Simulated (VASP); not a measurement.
# GeSO in VASP: a series of runs

Aim: see how the results for GeSO move with the level of theory and the settings. Levels: LDA, PBEsol, PBE. Tasks: single point.

Program: VASP 6.6.1. These are calculated values, not measurements. Logs are shortened: lines on timing, memory, paths and dates and some standing lists are left out, and cuts for length are marked.

### Step 1. The cell of the first run

The cell holds a slab with vacuum, 3 atoms: a = 3.047 Å, b = 3.047 Å, c = 29.014 Å, α = 90.00°, β = 90.00°, γ = 120.00°.

### Step 2. Single point, LDA

Contents of INCAR:

```
  PREC = Accurate
  ENCUT = 520
  EDIFF = 1E-6
  ISMEAR = -1
  SIGMA = 0.02
  LREAL = F
  LASPH = T
  NELM = 100
  ALGO = Normal
  ISIF = 2
  LWAVE = F
  LCHARG = F
  LDIPOL = T
  IDIPOL = 3
  DIPOL = 0.5 0.5 0.310
  NBANDS = 20
```

Contents of KPOINTS:

```
regular mesh
0
Gamma
  12 12 1
```

Contents of POSCAR:

```
GeSO
1.0
    3.0472481427      0.0000000000      0.0000000000
   -1.5236240713      2.6389943032      0.0000000000
    0.0000000000      0.0000000000     29.0143240024
Ge O S
1 1 1
Direct
    0.3333333333      0.6666666667      0.3169378266
    0.6666666667      0.3333333333      0.3522385202
    0.6666666667      0.3333333333      0.2613984962
```

Potentials or basis: VASP PAW LDA potentials, release 64 (Ge_d, O, S).

Launch:

```bash
$ cat potpaw_LDA.64/Ge_d/POTCAR potpaw_LDA.64/O/POTCAR potpaw_LDA.64/S/POTCAR > POTCAR
$ mpirun -np 1 vasp_std > vasp.out
```

OUTCAR:

```text
PREC = Accurate
   ENCUT = 520
   EDIFF = 1E-6
   ISMEAR = -1
   LREAL = F
   LASPH = T
   NELM = 100
   ISIF = 2

 ion  position               nearest neighbor table
   1  0.333  0.667  0.317-   2 2.04   2 2.04   2 2.04   3 2.39   3 2.39   3 2.39
   2  0.667  0.333  0.352-   1 2.04   1 2.04   1 2.04
   3  0.667  0.333  0.261-   1 2.39   1 2.39   1 2.39

  LATTYP: Found a hexagonal cell.
 ALAT       =     3.0472481427
 C/A-ratio  =     9.5214838581

  Lattice vectors:

 A1 = (   3.0472481427,   0.0000000000,   0.0000000000)
 A2 = (  -1.5236240713,   2.6389943032,   0.0000000000)
 A3 = (   0.0000000000,   0.0000000000,  29.0143240024)

Analysis of symmetry for initial positions (statically):
=====================================================================
 Subroutine PRICEL returns:
 Original cell was already a primitive cell.

 Routine SETGRP: Setting up the symmetry group for a
 hexagonal supercell.

 Subroutine GETGRP returns: Found  6 space group operations
 (whereof  6 operations were pure point group operations)
 out of a pool of 24 trial point group operations.

The static configuration has the point symmetry C_3v.

Analysis of symmetry for dynamics (positions and initial velocities):
=====================================================================
 Subroutine PRICEL returns:
 Original cell was already a primitive cell.

 Routine SETGRP: Setting up the symmetry group for a
 hexagonal supercell.

 Subroutine GETGRP returns: Found  6 space group operations
 (whereof  6 operations were pure point group operations)
 out of a pool of 24 trial point group operations.

The dynamic configuration has the point symmetry C_3v.

 Subroutine INISYM returns: Found  6 space group operations
 (whereof  6 operations are pure point group operations),
 and found     1 'primitive' translations

----------------------------------------------------------------------------------------

                                     Primitive cell

  volume of cell :     233.3236

  direct lattice vectors                    reciprocal lattice vectors
     3.047248143  0.000000000  0.000000000     0.328164939  0.189466116  0.000000000
    -1.523624071  2.638994303  0.000000000     0.000000000  0.378932231  0.000000000
     0.000000000  0.000000000 29.014324002     0.000000000  0.000000000  0.034465735

  length of vectors
[... 78 lines left out ...]
   EDIFF  = 0.1E-05   stopping-criterion for ELM
   LREAL  =      F    real-space projection
   EDIFFG = 0.1E-04   stopping-criterion for IOM
   NSW    =      0    number of steps for IOM
   IBRION =     -1    ionic relax: 0-MD 1-quasi-New 2-CG
   NFREE  =      0    steps in history (QN), initial steepest desc. (CG)
   ISIF   =      2    stress and relaxation
   ISYM   =      2    0-nonsym 1-usesym 2-fastsym
   POTIM  = 0.5000    time-step for ionic-motion
   TEBEG  =    0.0;   TEEND  =   0.0 temperature during run
   PSTRESS=    0.0 pullay stress
   NELECT =      26.0000    total number of electrons
   NUPDOWN=      -1.0000    fix difference up-down
   EMIN   =  10.00;   EMAX   =-10.00  energy-range for DOS
   EFERMI =   0.00;   METHOD = LEGACY
   ISMEAR =    -1;   SIGMA  =   0.02  broadening in eV -4-tet -1-fermi 0-gaus
   EFERMI_NEDOS =   21; number of points for ismear=-14 and -15
   IALGO  =     38    algorithm
   IMIX   =      4    mixing-type and parameters
     AMIX     =   0.40;   BMIX     =  1.00
     AMIX_MAG =   1.60;   BMIX_MAG =  1.00
  volume/ion in A,a.u.               =      77.77       524.85
  Fermi-wavevector in a.u.,A,eV,Ry     =   0.787795  1.488716  8.444054  0.620620
  Thomas-Fermi vector in A             =   1.892607
   LORBIT       =      0    0 simple, 1 ext, 2 COOP (PROOUT), +10 PAW based schemes
   GGA     = CA    functional components
   LHFCALC =     F    Hartree Fock is set to
   AEXX    =    0.0000 exact exchange contribution
   IVDW    =     0    specifies the selected vdW correction
   LEPSILON=     F    determine dielectric tensor
   LRPA    =     F    only Hartree local field effects (RPA)
 non-spin polarized calculation
  energy-cutoff  :      520.00
  volume of cell :      233.32
 maximum number of plane-waves:      6315
 NGX is ok and might be reduce to    24
   NGX = 11   NGY = 11   NGZ =107

 number of electron      26.0000000 magnetization

 dipolmoment           0.000000      0.000000      0.050060 electrons x Angstroem

 Free energy of the ion-electron system (eV)
  ---------------------------------------------------
  ext. energy  EPLUGINS =         0.00000000
  ---------------------------------------------------
  free energy    TOTEN  =       -16.27641974 eV

  energy without entropy =      -16.27524678  energy(sigma->0) =      -16.27583326

 E-fermi :  -3.6427     XC(G=0):  -2.4404

 val. band max:       -3.6481195138   @ k =   0.5000  -0.0000   0.0000
 cond. band min:      -3.4458273354   @ k =   0.0833  -0.0000   0.0000
 fundamental gap:      0.2022921784
 Fermi energy:        -3.6427072522

 k-point     1 :       0.0000    0.0000    0.0000
  band No.  band energies     occupation
      1     -29.8344      2.00000
      2     -29.8344      2.00000
      3     -29.7641      2.00000
      4     -29.7279      2.00000
      5     -29.7279      2.00000
      6     -24.0500      2.00000
[... 426 lines left out ...]
     19       6.6822      0.00000
     20       7.5136      0.00000

------------------------ aborting loop because EDIFF is reached ----------------------------------------

 vacuum level on the upper side and lower side of the slab       (xc-potential included)         0.545        -0.561

  FORCE on cell =-STRESS in cart. coord.  units (eV):
  Direction    XX          YY          ZZ          XY          YZ          ZX
  --------------------------------------------------------------------------------------
  -------------------------------------------------------------------------------------
  Total        0.1386926      0.1386926      0.0102299      0.0000000      0.0000000      0.0000000
  in kB        0.9523688      0.9523688      0.0702461      0.0000000      0.0000000      0.0000000
  external PRESSURE =       0.6583279 kB  Pullay stress =       0.0000000 kB

 VOLUME and BASIS-vectors are now :
 -----------------------------------------------------------------------------
  energy-cutoff  :      520.00
  volume of cell :      233.32
      direct lattice vectors                 reciprocal lattice vectors
     3.047248143  0.000000000  0.000000000     0.328164939  0.189466116  0.000000000
    -1.523624071  2.638994303  0.000000000     0.000000000  0.378932231  0.000000000
     0.000000000  0.000000000 29.014324002     0.000000000  0.000000000  0.034465735

 POSITION                                       TOTAL-FORCE (eV/Angst)
 -----------------------------------------------------------------------------------
     -0.00000      1.75933      9.19574         0.000000      0.000000     -0.074844
      1.52362      0.87966     10.21996         0.000000     -0.000000      0.063614
      1.52362      0.87966      7.58430        -0.000000      0.000000      0.011230
 -----------------------------------------------------------------------------------
    total drift:                               -0.000000      0.000000      0.000047

  FREE ENERGIE OF THE ION-ELECTRON SYSTEM (eV)
  ---------------------------------------------------
  free  energy   TOTEN  =       -16.2764197391 eV

  energy  without entropy=      -16.2752467800  energy(sigma->0) =      -16.27583326

 vacuum level on the upper side and lower side of the slab         2.766         1.641
```

OSZICAR:

```text
N       E                     dE             d eps       ncg     rms          rms(c)
DAV:   1     0.225995858295E+03    0.22600E+03   -0.11708E+04   832   0.131E+03
DAV:   2     0.157485891426E+02   -0.21025E+03   -0.19755E+03  1036   0.320E+02
DAV:   3    -0.168539824306E+02   -0.32603E+02   -0.32375E+02  1036   0.129E+02
DAV:   4    -0.178480753138E+02   -0.99409E+00   -0.99234E+00  1104   0.279E+01
[... 12 lines left out ...]
DAV:  17    -0.162764035238E+02   -0.28406E-04   -0.28687E-06   820   0.629E-03    0.289E-03
DAV:  18    -0.162764098022E+02   -0.62784E-05   -0.56276E-07   892   0.386E-03    0.842E-04
DAV:  19    -0.162764145136E+02   -0.47114E-05   -0.12070E-07   764   0.189E-03    0.807E-04
DAV:  20    -0.162764188367E+02   -0.43231E-05   -0.17001E-07   824   0.185E-03    0.431E-04
DAV:  21    -0.162764197391E+02   -0.90236E-06   -0.10077E-08   736   0.710E-04
   1 F= -.16276420E+02 E0= -.16275833E+02  d E =-.117296E-02
```

stdout:

```text
POSCAR found type information on POSCAR GeO S
 POSCAR found :  3 types and       3 ions
 scaLAPACK will be used
 LDA part: xc-table for (Slater(with rela. corr.)+CA(PZ))
 , standard interpolation
 POSCAR, INCAR and KPOINTS ok, starting setup
 FFT: planning ... GRIDC
 FFT: planning ... GRID_SOFT
 FFT: planning ... GRID
 WAVECAR not read
 entering main loop
```

It took 77 s on 1 thread of Intel Xeon Platinum 8488C (Sapphire Rapids), shared host; peak memory 0.31 GiB.

What came out:

| Quantity | Value |
| --- | --- |
| Free energy | -16.2764 eV |
| Largest force | 0.075 eV/Å |
| Band gap on the k mesh | zero (bands 13 and 14 overlap by 0.39 eV) |

Forces in eV/Å, atoms in the order of the input:
```
Ge   0.000  0.000 -0.075
O    0.000  0.000  0.064
S    0.000  0.000  0.011
```

### Step 3. Single point, PBEsol

This run uses another cell than the first one.

Contents of INCAR:

```
ALGO = Normal ; DIPOL = 0.5 0.5 0.310
EDIFF = 1E-6 ; ENCUT = 520
GGA = PS ; IDIPOL = 3
ISIF = 2 ; ISMEAR = -1
LASPH = True ; LCHARG = True
LDIPOL = True ; LELF = True
LREAL = False ; LVACPOTAV = True
LVHAR = True ; LWAVE = False
NBANDS = 20 ; NELM = 80
PREC = Accurate ; SIGMA = 0.02
```

Contents of KPOINTS:

```
k-points
0
Gamma
  12 12 1
```

Contents of POSCAR:

```
GeSO
1.0
    3.0745216407      0.0000000000      0.0000000000
   -1.5372608204      2.6626138454      0.0000000000
    0.0000000000      0.0000000000     29.0143240024
Ge O S
1 1 1
Direct
    0.3333333333      0.6666666667      0.3168087651
    0.6666666667      0.3333333333      0.3526109391
    0.6666666667      0.3333333333      0.2611551386
```

Potentials or basis: VASP PAW PBE potentials, release 64 (Ge_d, O, S).

Launch:

```bash
$ cat potpaw_PBE.64/Ge_d/POTCAR potpaw_PBE.64/O/POTCAR potpaw_PBE.64/S/POTCAR > POTCAR
$ mpirun -np 1 vasp_std > vasp.out
```

Wall time 89 s (1 thread of Intel Xeon Platinum 8488C (Sapphire Rapids), shared host); peak memory 0.36 GiB.

It converged, with:

```yaml
Free_energy: -15.3630 eV
Largest_force: 0.040 eV/Å
Band_gap_on_the_k_mesh: zero (bands 13 and 14 overlap by 0.26 eV)
```

Forces in eV/Å, atoms in the order of the input:
```
Ge   0.000  0.000 -0.040
O    0.000  0.000  0.028
S    0.000  0.000  0.012
```

Levels at points of the mesh, in eV from the Fermi level:
| k point | band 11 | band 12 | band 13 | band 14 | band 15 | band 16 |
| --- | --- | --- | --- | --- | --- | --- |
| (0.00, 0.00, 0.00) | -2.95 | -0.78 | 0.28 | 0.28 | 4.49 | 5.24 |
| (0.50, 0.00, 0.00) | -4.94 | -1.72 | -1.42 | 0.01 | 1.88 | 4.94 |

Caveat: the PAW data sets were made with another functional, which shifts forces and pressure a little.

[end of part 1 of 2]

The gap in the log of VASP goes by the Fermi energy; the results here count the filled bands.